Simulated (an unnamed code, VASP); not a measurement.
LiF: VASP beside the unnamed code

File POSCAR:

```
LiF
1.0
    2.5879718101      0.0000000000      0.0000000000
    0.0000000000      2.5162584444      0.0000000000
    0.0000000000      0.0000000000      2.5162584444
Li F
1 1
Direct
    0.0000000000      0.0000000000      0.0000000000
    0.5000000000      0.5000000000      0.5000000000
```

Contents of INCAR.step1:

```
ALGO = Normal
EDIFF = 1E-5
ENCUT = 1490
GGA = PE
GGA_COMPAT = F
ISMEAR = 0
LASPH = T
LCHARG = F
LREAL = F
LWAVE = T
NBANDS = 12
NELM = 120
PREC = Accurate
SIGMA = 0.01
```

The input INCAR.step2:

```
ALGO = Normal
EDIFF = 1E-6
ENCUT = 1490
GGA_COMPAT = F
ISIF = 2
ISMEAR = 0
ISTART = 1
LASPH = T
LCHARG = F
LMIXTAU = T
LREAL = F
LWAVE = F
METAGGA = R2SCAN
NBANDS = 12
NELM = 120
PREC = Accurate
SIGMA = 0.01
```

Contents of KPOINTS:

```
k-points
0
Gamma
  10 10 10
```

Input for the unnamed code:

```yaml
crystal:
  lattice:
    - [2.5879718101, 0.0, 0.0]
    - [0.0, 2.5162584444, 0.0]
    - [0.0, 0.0, 2.5162584444]
  atoms:
    - { symbol: Li, position: [0.0, 0.0, 0.0] }
    - { symbol: F, position: [0.5, 0.5, 0.5] }
kpoints:
  mp_grid: { grid: [10, 10, 10] }
  band_path:
    path:
      - [0.0, 0.0, 0.0]
      - [0.0, 0.5, 0.0]
      - [0.5, 0.5, 0.0]
      - [0.5, 0.5, 0.5]
      - [0.5, 0.0, 0.5]
    npoints: 1
hamiltonian:
  xc: r2scan
scf:
  occupations: { method: fixed }
  n_extra_bands: 4
output:
  forces: true
  stress: true
  eigenvalues: true
  write_density: true
  write_potential: true
  elf: true
  volumetric_format: npy
```

Change from the starting cell: uniaxial_x strain +2.9%.

Alike in both runs: task single point; functional r2SCAN; k mesh 10 × 10 × 10; no spin polarisation.

```csv
,VASP,unnamed code
version,VASP 6.6.1,unnamed code
potentials or method,"VASP PAW PBE potentials, release 64 (Li_sv, F_h)","plane waves, PAW"
plane-wave cutoff (eV),1490,500
occupations,"gaussian, width 0.01 eV",fixed
valence electrons in the cell,10,10
```

|  | VASP | unnamed code | unnamed code less VASP |
| --- | --- | --- | --- |
| gap on the k mesh at the Fermi level (eV) | 8.75 | 8.58 | -0.174 |
| pressure (GPa) | -3.1 | -2.0 | +1.11 |
| traceless stress, the component that is largest in VASP (GPa) | -5.66 | -5.61 | +0.048 |

VASP's potentials were made for PBE, not for r2SCAN.

Cost of the runs:

- unnamed code: 1.8 s of wall time on 4 threads of an Arm Neoverse N1, started by `dft run input.yaml --threads 4 --pin off --max-ram 3686MiB --backend cpu --events-out ev --progress --plain --runs-dir out`.

Each run was timed once on a host shared with other jobs, which can slow it. A run may also have computed things that aren't shown. The unnamed code was a development build. These times show the scale of the cost.
